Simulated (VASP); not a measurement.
Runs of VASP 6.6.1 on BeS. It takes space group F-43m (No. 216, cubic). Conventional cell: a = 4.869 Å, b = 4.869 Å, c = 4.869 Å, α = 90.00°, β = 90.00°, γ = 90.00°. Be (site symmetry -43m) has 4 S at 2.11 Å within 2.8 Å. Within 2.8 Å of S (site symmetry -43m) lie 4 Be at 2.11 Å. 

```csv
level,potentials or basis,k mesh,cutoff (eV),smearing,grid for exact exchange (PRECFOCK),share of exact exchange,screening parameter,gap on the mesh (eV),pressure (GPa)
PBE-based screened hybrid with 5 % exact exchange,"VASP PAW PBE potentials, release 64 (Be, S)",4 × 4 × 4,520,gaussian 0.01 eV,Normal,0.05,0.3 1/Å,(a),0.7
LDA,"VASP PAW LDA potentials, release 64 (Be, S)",4 × 4 × 4,600,gaussian 0.01 eV,-,-,-,(b),-3.6
PBE-based screened hybrid with 10 % exact exchange,"VASP PAW PBE potentials, release 64 (Be, S)",4 × 4 × 4,520,gaussian 0.01 eV,Normal,0.1,0.5 1/Å,3.31,0.5
PBE,"VASP PAW PBE potentials, release 64 (Be, S)",6 × 6 × 6,600,methfessel-paxton 0.2 eV,-,-,-,3.14,0.5
PBE,"VASP PAW PBE potentials, release 64 (Be, S)",6 × 6 × 6,600,fermi-dirac 0.5 eV,-,-,-,3.14,0.5
```

Alike in all rows: task single point; no spin polarisation; cell as given.

Q: Estimate the missing entries.

A: (a) 3.27; (b) 2.91.

Caveats: some runs use coarse meshes; the PAW data sets were made with another functional, which shifts forces and pressure a little (at least some runs); so wide a smearing shifts energies and pressures (at least some runs).

A k mesh can miss the band edges.

Time and hardware: 5 timed runs behind this (inputs of 2 atoms) took 7.4 s to 1.9 min of wall time each (median 14 s), on one MPI rank of Intel Xeon 8259CL. Among them: LDA single point, 7.4 s; PBE single point (2 runs), 14 s each. Launch command: `mpirun -np 1 vasp_std > vasp.out`. This isn't a like-for-like benchmark. The hosts were shared with other jobs.
